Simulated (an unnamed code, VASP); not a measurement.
# One calculation of ZnSe, two programs

File INCAR:

```
SYSTEM = ZnSe
ALGO = Normal
EDIFF = 1E-7
EDIFFG = -0.05
ENCUT = 500
GGA = PS
GGA_COMPAT = .False.
IBRION = 2
ISIF = 3
ISMEAR = 0
LASPH = .True.
LCHARG = .False.
LREAL = .False.
LWAVE = .False.
NELM = 120
NELMIN = 4
NSW = 80
PREC = Accurate
SIGMA = 0.1
```

Contents of KPOINTS:

```
k-points
0
Gamma
  6 6 6
  0 0 0
```

The input POSCAR:

```
ZnSe
1.0
    0.0000000000      3.0256774899      3.0256774899
    3.0256774899      0.0000000000      3.0256774899
    3.0256774899      3.0256774899      0.0000000000
Zn Se
1 1
Direct
    0.0000000000      0.0000000000      0.0000000000
    0.2500000000      0.2500000000      0.2500000000
```

Input for the unnamed code:

```yaml
crystal:
  lattice:
    - [0.0, 3.0256774899, 3.0256774899]
    - [3.0256774899, 0.0, 3.0256774899]
    - [3.0256774899, 3.0256774899, 0.0]
  atoms:
    - { symbol: Zn, position: [0.0, 0.0, 0.0] }
    - { symbol: Se, position: [0.25, 0.25, 0.25] }
basis:
  ecutwfc: 420
kpoints:
  mp_grid: { grid: [6, 6, 6] }
hamiltonian:
  xc: pbesol
scf:
  occupations: { method: gaussian, width: 0.1 }
output:
  forces: true
  stress: true
  eigenvalues: true
relax:
  adjacent_minimum: "off"
  f_tol: 0.05
  max_steps: 60
  cell: { stress_tol: 0.5 }
```

Alike in both runs: task relaxation of cell and atoms; functional PBEsol; k mesh 6 × 6 × 6; occupations gaussian, width 0.1 eV; no spin polarisation.

|  | VASP | unnamed code |
| --- | --- | --- |
| version | VASP 6.6.1 | unnamed code |
| potentials or method | VASP PAW PBE potentials, release 64 (Zn, Se), cutoff 500 eV | scalar-relativistic, plane waves, PAW |
| valence electrons in the cell | 18 | 28 |

The unnamed code gave:

- gap on the k mesh at the Fermi level, each at its own relaxed structure (eV): 1.22
- relaxed volume (Å³/atom): 22.45
- relaxed cell length with the largest relative difference (Å): 3.989

**Question.** Which values does VASP return?

**Answer.** gap on the k mesh at the Fermi level, each at its own relaxed structure (eV): 1.22; relaxed volume (Å³/atom): 22.44; relaxed cell length with the largest relative difference (Å): 3.989.

VASP's potentials were made for PBE, not for PBEsol. VASP's potentials hold 18 valence electrons a cell and the unnamed code's 28, so a difference there can come from the potentials and not from the codes.

Noted on VASP's run: the volume moved by over 15 %.

Run times:

|  | unnamed code | VASP |
| --- | --- | --- |
| wall time | 5.9 s | not given |
| run on | 1 thread | 1 core |
| processor | AMD EPYC 7R43 (Zen 3) | Intel Xeon 6975P-C (Granite Rapids) |
| launch command | `dft run input.yaml --threads 1 --pin off --max-ram 2560MiB --backend cpu --events-out ev --progress --plain --runs-dir out` | `mpirun -np 1 vasp_std > vasp.out` |

Each run was timed once on a shared host, so it is rough. The unnamed code's time covers its whole relaxation, of 5 steps. The unnamed code was a development build. These times show the scale of the cost.
